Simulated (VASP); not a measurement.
# ZnCd3O4 (P-4m2) in VASP: further runs

ZnCd3O4 is run at these levels: PBE; tasks: single point.

Program: VASP 6.6.1. These are calculated values, not measurements. Logs are shortened: lines on timing, memory, paths and dates and some standing lists are left out, and cuts for length are marked.

## Step 1: The cell of the first run

Symmetry: P-4m2, No. 115, tetragonal system. Conventional cell: a = 3.430 Å, b = 3.430 Å, c = 9.983 Å, α = 90.00°, β = 90.00°, γ = 90.00°. Within 2.6 Å of Zn (site symmetry -4m2) lie 4 O at 1.98 Å. Cd (site symmetry 2mm) has 4 O at 2.17 Å within 2.9 Å. Cd (site symmetry -4m2) has 4 O at 2.17 Å within 2.9 Å. Within 2.6 Å of O (site symmetry 2mm) lie 2 Zn at 1.98 Å and 2 Cd at 2.17 Å. O (site symmetry 2mm) has 4 Cd at 2.17 Å within 2.9 Å.

## Step 2: Single point, PBE (14.68 Å³/atom)

The input, INCAR:

```
SYSTEM = ZnCd3O4
ALGO = Normal
EDIFF = 1E-6
ENCUT = 600
GGA = PE
GGA_COMPAT = .False.
ISIF = 2
ISMEAR = 0
LASPH = .True.
LCHARG = .True.
LELF = .True.
LREAL = .False.
LVHAR = .True.
LWAVE = .False.
NBANDS = 46
NELM = 120
PREC = Accurate
SIGMA = 0.1
```

The input, KPOINTS:

```
k-points
0
Gamma
  10 10 4
  0 0 0
```

The input, POSCAR:

```
ZnCd3O4
1.0
    3.4302394218      0.0000000000      0.0000000000
    0.0000000000      3.4302394218      0.0000000000
    0.0000000000      0.0000000000      9.9830777052
Zn Cd O
1 3 4
Direct
    0.5000000000      0.5000000000      0.0000000000
    0.0000000000      0.0000000000      0.7669564515
    0.0000000000      0.0000000000      0.2330435485
    0.5000000000      0.5000000000      0.5000000000
    0.5000000000      0.0000000000      0.9008517228
    0.0000000000      0.5000000000      0.0991482772
    0.5000000000      0.0000000000      0.3664800529
    0.0000000000      0.5000000000      0.6335199471
```

Potentials or basis: VASP PAW PBE potentials, release 64 (Zn, Cd, O).

Started as:

```sh
$ cat potpaw_PBE.64/Zn/POTCAR potpaw_PBE.64/Cd/POTCAR potpaw_PBE.64/O/POTCAR > POTCAR
$ mpirun -np 1 vasp_std > vasp.out
```

OUTCAR:

```text
SYSTEM = ZnCd3O4
   EDIFF = 1E-6
   ENCUT = 600
   GGA = PE
   ISIF = 2
   ISMEAR = 0
   LASPH = .True.
   LREAL = .False.
   NELM = 120
   PREC = Accurate

 ion  position               nearest neighbor table
   1  0.500  0.500  0.000-   5 1.98   6 1.98   5 1.98   6 1.98   2 3.36   3 3.36   2 3.36   2 3.36
                             3 3.36   3 3.36   2 3.36   3 3.36
   2  0.000  0.000  0.767-   8 2.17   8 2.17   5 2.17   5 2.17   1 3.36   1 3.36   1 3.36   1 3.36
                             4 3.60   4 3.60   4 3.60   4 3.60
   3  0.000  0.000  0.233-   7 2.17   7 2.17   6 2.17   6 2.17   1 3.36   1 3.36   1 3.36   1 3.36
                             4 3.60   4 3.60   4 3.60   4 3.60
   4  0.500  0.500  0.500-   7 2.17   8 2.17   7 2.17   8 2.17   2 3.60   3 3.60   2 3.60   2 3.60
                             3 3.60   3 3.60   2 3.60   3 3.60
   5  0.500  0.000  0.901-   1 1.98   1 1.98   2 2.17   2 2.17
   6  0.000  0.500  0.099-   1 1.98   1 1.98   3 2.17   3 2.17
   7  0.500  0.000  0.366-   3 2.17   3 2.17   4 2.17   4 2.17
   8  0.000  0.500  0.634-   2 2.17   2 2.17   4 2.17   4 2.17

  LATTYP: Found a simple tetragonal cell.
 ALAT       =     3.4302394218
 C/A-ratio  =     2.9103151348

  Lattice vectors:

 A1 = (   3.4302394218,   0.0000000000,   0.0000000000)
 A2 = (   0.0000000000,   3.4302394218,   0.0000000000)
 A3 = (   0.0000000000,   0.0000000000,   9.9830777052)

Analysis of symmetry for initial positions (statically):
=====================================================================
 Subroutine PRICEL returns:
 Original cell was already a primitive cell.

 Routine SETGRP: Setting up the symmetry group for a
 simple tetragonal supercell.

 Subroutine GETGRP returns: Found  8 space group operations
 (whereof  8 operations were pure point group operations)
 out of a pool of 16 trial point group operations.

The static configuration has the point symmetry D_2d.

Analysis of symmetry for dynamics (positions and initial velocities):
=====================================================================
 Subroutine PRICEL returns:
 Original cell was already a primitive cell.

 Routine SETGRP: Setting up the symmetry group for a
 simple tetragonal supercell.

 Subroutine GETGRP returns: Found  8 space group operations
 (whereof  8 operations were pure point group operations)
 out of a pool of 16 trial point group operations.

The dynamic configuration has the point symmetry D_2d.

 Subroutine INISYM returns: Found  8 space group operations
 (whereof  8 operations are pure point group operations),
 and found     1 'primitive' translations

----------------------------------------------------------------------------------------

                                     Primitive cell

  volume of cell :     117.4663

  direct lattice vectors                    reciprocal lattice vectors
     3.430239422  0.000000000  0.000000000     0.291524840  0.000000000  0.000000000
     0.000000000  3.430239422  0.000000000     0.000000000  0.291524840  0.000000000
     0.000000000  0.000000000  9.983077705     0.000000000  0.000000000  0.100169510

  length of vectors
     3.430239422  3.430239422  9.983077705     0.291524840  0.291524840  0.100169510

  position of ions in fractional coordinates (direct lattice)
     0.500000000  0.500000000  0.000000000
     0.000000000  0.000000000  0.766956452
     0.000000000  0.000000000  0.233043548
     0.500000000  0.500000000  0.500000000
     0.500000000  0.000000000  0.900851723
     0.000000000  0.500000000  0.099148277
     0.500000000  0.000000000  0.366480053
     0.000000000  0.500000000  0.633519947

  ion indices of the primitive-cell ions
   primitive index   ion index
                 1           1
                 2           2
                 3           3
                 4           4
                 5           5
                 6           6
                 7           7
                 8           8

----------------------------------------------------------------------------------------

 KPOINTS: k-points

Automatic generation of k-mesh.
 Grid dimensions read from file:
 generate k-points for:   10   10    4

 Generating k-lattice:

  Cartesian coordinates                     Fractional coordinates (reciprocal lattice)
     0.029152484  0.000000000  0.000000000     0.100000000  0.000000000  0.000000000
     0.000000000  0.029152484  0.000000000     0.000000000  0.100000000  0.000000000
     0.000000000  0.000000000  0.025042377     0.000000000  0.000000000  0.250000000

  Length of vectors
     0.029152484  0.029152484  0.025042377

  Shift w.r.t. Gamma in fractional coordinates (k-lattice)
     0.000000000  0.000000000  0.000000000

 Subroutine IBZKPT returns following result:
 ===========================================

 Found     63 irreducible k-points:

 Following reciprocal coordinates:
            Coordinates               Weight
  0.000000  0.000000  0.000000      1.000000
  0.100000  0.000000  0.000000      4.000000
  0.200000  0.000000  0.000000      4.000000
  0.300000  0.000000  0.000000      4.000000
  0.400000  0.000000  0.000000      4.000000
  0.500000  0.000000  0.000000      2.000000
[... 16 lines left out ...]
  0.100000  0.000000  0.250000      8.000000
  0.200000  0.000000  0.250000      8.000000
 [... further k-points ...]
   k-points           NKPTS =     63   k-points in BZ     NKDIM =     63   number of bands    NBANDS=     46
   number of dos      NEDOS =    301   number of ions     NIONS =      8
   total plane-waves  NPLWV =  62720
   dimension x,y,z NGX =    28 NGY =   28 NGZ =   80
   dimension x,y,z NGXF=    56 NGYF=   56 NGZF=  160
   ions per type =               1   3   4
   NGX,Y,Z   is equivalent  to a cutoff of  13.57, 13.57, 13.32 a.u.
   NGXF,Y,Z  is equivalent  to a cutoff of  27.14, 27.14, 26.64 a.u.
 SYSTEM =  ZnCd3O4
   PREC   = accura    normal or accurate (medium, high low for compatibility)
   ISTART =      0    job   : 0-new  1-cont  2-samecut
   ICHARG =      2    charge: 1-file 2-atom 10-const
   ISPIN  =      1    spin polarized calculation?
   LNONCOLLINEAR =      F non collinear calculations
   LSORBIT =      F    spin-orbit coupling
   LASPH  =      T    aspherical Exc in radial PAW
   ENCUT  =  600.0 eV  44.10 Ry    6.64 a.u.   6.85  6.85 19.94*2*pi/ulx,y,z
   NELM   =    120;   NELMIN=  2; NELMDL= -5     # of ELM steps
   EDIFF  = 0.1E-05   stopping-criterion for ELM
   LREAL  =      F    real-space projection
[... 7 lines left out ...]
   TEBEG  =    0.0;   TEEND  =   0.0 temperature during run
   PSTRESS=    0.0 pullay stress
   NELECT =      72.0000    total number of electrons
   NUPDOWN=      -1.0000    fix difference up-down
   EMIN   =  10.00;   EMAX   =-10.00  energy-range for DOS
   EFERMI =   0.00;   METHOD = LEGACY
   ISMEAR =     0;   SIGMA  =   0.10  broadening in eV -4-tet -1-fermi 0-gaus
   EFERMI_NEDOS =   21; number of points for ismear=-14 and -15
   IALGO  =     38    algorithm
   IMIX   =      4    mixing-type and parameters
     AMIX     =   0.40;   BMIX     =  1.00
     AMIX_MAG =   1.60;   BMIX_MAG =  1.00
  volume/ion in A,a.u.               =      14.68        99.09
  Fermi-wavevector in a.u.,A,eV,Ry     =   1.390639  2.627928 26.312010  1.933878
  Thomas-Fermi vector in A             =   2.514555
   LORBIT       =      0    0 simple, 1 ext, 2 COOP (PROOUT), +10 PAW based schemes
   GGA     = PE    functional components
   LHFCALC =     F    Hartree Fock is set to
   AEXX    =    0.0000 exact exchange contribution
   IVDW    =     0    specifies the selected vdW correction
   LEPSILON=     F    determine dielectric tensor
   LRPA    =     F    only Hartree local field effects (RPA)
 non-spin polarized calculation
 Gauss-broadening in eV      SIGMA  =   0.10
  energy-cutoff  :      600.00
  volume of cell :      117.47
 maximum number of plane-waves:      3972
 NGX is ok and might be reduce to    28

 number of electron      71.9999981 magnetization

 Free energy of the ion-electron system (eV)
  ---------------------------------------------------
  ext. energy  EPLUGINS =         0.00000000
  ---------------------------------------------------
  free energy    TOTEN  =       -31.65664370 eV

  energy without entropy =      -31.65595633  energy(sigma->0) =      -31.65630001

 E-fermi :   0.9334     XC(G=0): -10.5164

 val. band max:        0.8639223335   @ k =   0.0000   0.0000   0.0000
 cond. band min:       1.3376857358   @ k =   0.0000   0.0000   0.2500
 fundamental gap:      0.4737634023
 Fermi energy:         0.9334145478

 k-point     1 :       0.0000    0.0000    0.0000
  band No.  band energies     occupation
      1     -16.6090      2.00000
      2     -16.2161      2.00000
      3     -16.1477      2.00000
      4     -15.9646      2.00000
      5      -6.4948      2.00000
      6      -6.4233      2.00000
[... 38 lines left out ...]
     45      13.0668      0.00000
     46      13.0716      0.00000

 k-point     2 :       0.1000    0.0000    0.0000
  band No.  band energies     occupation
      1     -16.5811      2.00000
      2     -16.2015      2.00000
      3     -16.1388      2.00000
      4     -15.9657      2.00000
      5      -6.4571      2.00000
      6      -6.3845      2.00000
[... 38 lines left out ...]
     45      11.9923      0.00000
     46      12.5582      0.00000

 k-point     3 :       0.2000    0.0000    0.0000
  band No.  band energies     occupation
      1     -16.5040      2.00000
      2     -16.1627      2.00000
      3     -16.1171      2.00000
      4     -15.9715      2.00000
      5      -6.3798      2.00000
      6      -6.3170      2.00000
[... 38 lines left out ...]
     45      11.5781      0.00000
     46      12.1301      0.00000

 k-point     4 :       0.3000    0.0000    0.0000
  band No.  band energies     occupation
      1     -16.3954      2.00000
      2     -16.1132      2.00000
      3     -16.0965      2.00000
      4     -15.9860      2.00000
      5      -6.3293      2.00000
      6      -6.2469      2.00000
[... 920 lines left out ...]
     45      12.6225      0.00000
     46      13.0710      0.00000

 k-point    23 :       0.1000    0.0000    0.2500
  band No.  band energies     occupation
      1     -16.5773      2.00000
      2     -16.2392      2.00000
      3     -16.0896      2.00000
      4     -15.9811      2.00000
      5      -6.4772      2.00000
      6      -6.3496      2.00000
[... 38 lines left out ...]
     45      11.8236      0.00000
     46      12.4859      0.00000

 k-point    24 :       0.2000    0.0000    0.2500
  band No.  band energies     occupation
      1     -16.5011      2.00000
      2     -16.1955      2.00000
      3     -16.0742      2.00000
      4     -15.9844      2.00000
      5      -6.3866      2.00000
      6      -6.2944      2.00000
[... 38 lines left out ...]
     45      11.2587      0.00000
     46      11.8978      0.00000

 [... further k-points ...]
[... 5 lines left out ...]
  --------------------------------------------------------------------------------------
  -------------------------------------------------------------------------------------
  Total        6.0976810      6.0976810      6.2127916      0.0000000      0.0000000     -0.0000000
  in kB       83.1690933     83.1690933     84.7391399      0.0000000      0.0000000     -0.0000000
  external PRESSURE =      83.6924422 kB  Pullay stress =       0.0000000 kB

 VOLUME and BASIS-vectors are now :
 -----------------------------------------------------------------------------
  energy-cutoff  :      600.00
  volume of cell :      117.47
      direct lattice vectors                 reciprocal lattice vectors
     3.430239422  0.000000000  0.000000000     0.291524840  0.000000000  0.000000000
     0.000000000  3.430239422  0.000000000     0.000000000  0.291524840  0.000000000
     0.000000000  0.000000000  9.983077705     0.000000000  0.000000000  0.100169510

 POSITION                                       TOTAL-FORCE (eV/Angst)
 -----------------------------------------------------------------------------------
      1.71512      1.71512      0.00000         0.000000     -0.000000      0.000000
      0.00000      0.00000      7.65659        -0.000000      0.000000     -0.001222
      0.00000      0.00000      2.32649         0.000000      0.000000      0.001222
      1.71512      1.71512      4.99154         0.000000      0.000000      0.000000
      1.71512      0.00000      8.99327         0.000000      0.000000      0.063104
      0.00000      1.71512      0.98980        -0.000000      0.000000     -0.063104
      1.71512      0.00000      3.65860        -0.000000      0.000000      0.002687
      0.00000      1.71512      6.32448         0.000000      0.000000     -0.002687
 -----------------------------------------------------------------------------------
    total drift:                                0.000000      0.000000      0.000000

  FREE ENERGIE OF THE ION-ELECTRON SYSTEM (eV)
  ---------------------------------------------------
  free  energy   TOTEN  =       -31.6566437001 eV

  energy  without entropy=      -31.6559563282  energy(sigma->0) =      -31.65630001
```

Run time: 8.5 min. Hardware: 1 thread of Oxide Virtual Turin-like, shared host; peak memory 0.45 GiB.

What came out:

```
Free energy            : -31.6566 eV
Pressure               : 8.4 GPa
Largest force          : 0.063 eV/Å
Band gap on the k mesh : zero (filled and empty bands touch)
```

Forces on the atoms (eV/Å):
```
Zn   0.000  0.000  0.000
Cd   0.000  0.000 -0.001
Cd   0.000  0.000  0.001
Cd   0.000  0.000  0.000
O    0.000  0.000  0.063
O    0.000  0.000 -0.063
O    0.000  0.000  0.003
O    0.000  0.000 -0.003
```

Caveat: the cell stands under pressure; semilocal functionals underestimate gaps, and a narrow one can read as zero.

## Step 3: Single point, PBE

The input, INCAR:

```
SYSTEM = ZnCd3O4
PREC = Accurate
ENCUT = 600
EDIFF = 1E-6
ISMEAR = 1
SIGMA = 0.1
LREAL = .FALSE.
LASPH = .TRUE.
NELM = 120
ALGO = Normal
ISIF = 2
LWAVE = .FALSE.
LCHARG = .TRUE.
GGA = PE
LELF = .TRUE.
LVHAR = .TRUE.
NBANDS = 46
GGA_COMPAT = .FALSE.
```

The input, KPOINTS:

```
Automatic mesh
0
G
  10 10 4
  0 0 0
```

POSCAR is that of step 2.

Potentials or basis: VASP PAW PBE potentials, release 64 (Zn, Cd, O).

Started as:

```sh
$ cat potpaw_PBE.64/Zn/POTCAR potpaw_PBE.64/Cd/POTCAR potpaw_PBE.64/O/POTCAR > POTCAR
$ mpirun -np 1 vasp_std > vasp.out
```

Wall time 5.4 min (1 thread of Oxide Virtual Turin-like, shared host); peak memory 0.45 GiB.

It converged, with:

```yaml
Free_energy: -31.6559 eV
Pressure: 8.4 GPa
Largest_force: 0.063 eV/Å
Band_gap_on_the_k_mesh: zero (filled and empty bands touch)
```

Forces in eV/Å, atoms in the order of the input:
```
Zn   0.000  0.000  0.000
Cd   0.000  0.000 -0.001
Cd   0.000  0.000  0.001
Cd   0.000  0.000  0.000
O    0.000  0.000  0.063
O    0.000  0.000 -0.063
O    0.000  0.000  0.003
O    0.000  0.000 -0.003
```

Stress tensor (GPa, compression positive):
```
8.31 0.00 0.00
0.00 8.31 0.00
0.00 0.00 8.48
```

Levels at points of the mesh, in eV from the Fermi level:
| k point | band 32 | band 33 | band 34 | band 35 | band 36 | band 37 | band 38 | band 39 | band 40 | band 41 |
| --- | --- | --- | --- | --- | --- | --- | --- | --- | --- | --- |
| (0.00, 0.00, 0.00) | -0.79 | -0.79 | -0.18 | -0.17 | 0.00 | 0.00 | 2.72 | 2.96 | 5.10 | 7.58 |
| (0.50, 0.00, 0.00) | -0.87 | -0.67 | -0.67 | -0.61 | -0.61 | 4.29 | 4.33 | 4.80 | 4.90 | 6.59 |
| (0.50, 0.50, 0.00) | -1.98 | -1.96 | -1.96 | -1.96 | -1.71 | 4.91 | 4.91 | 6.74 | 6.74 | 7.56 |
| (0.00, 0.00, 0.50) | -1.19 | -0.32 | -0.32 | -0.20 | -0.20 | 1.13 | 1.29 | 4.35 | 4.40 | 7.90 |
| (0.50, 0.00, 0.50) | -1.00 | -0.87 | -0.67 | -0.67 | -0.61 | 4.36 | 4.37 | 4.80 | 4.88 | 6.60 |
| (0.50, 0.50, 0.50) | -2.16 | -2.09 | -2.02 | -1.91 | -1.72 | 5.48 | 5.48 | 5.84 | 5.84 | 7.57 |

Caveat: the cell stands under pressure; semilocal functionals underestimate gaps, and a narrow one can read as zero.

The gap in the log of VASP goes by the Fermi energy; the results here count the filled bands.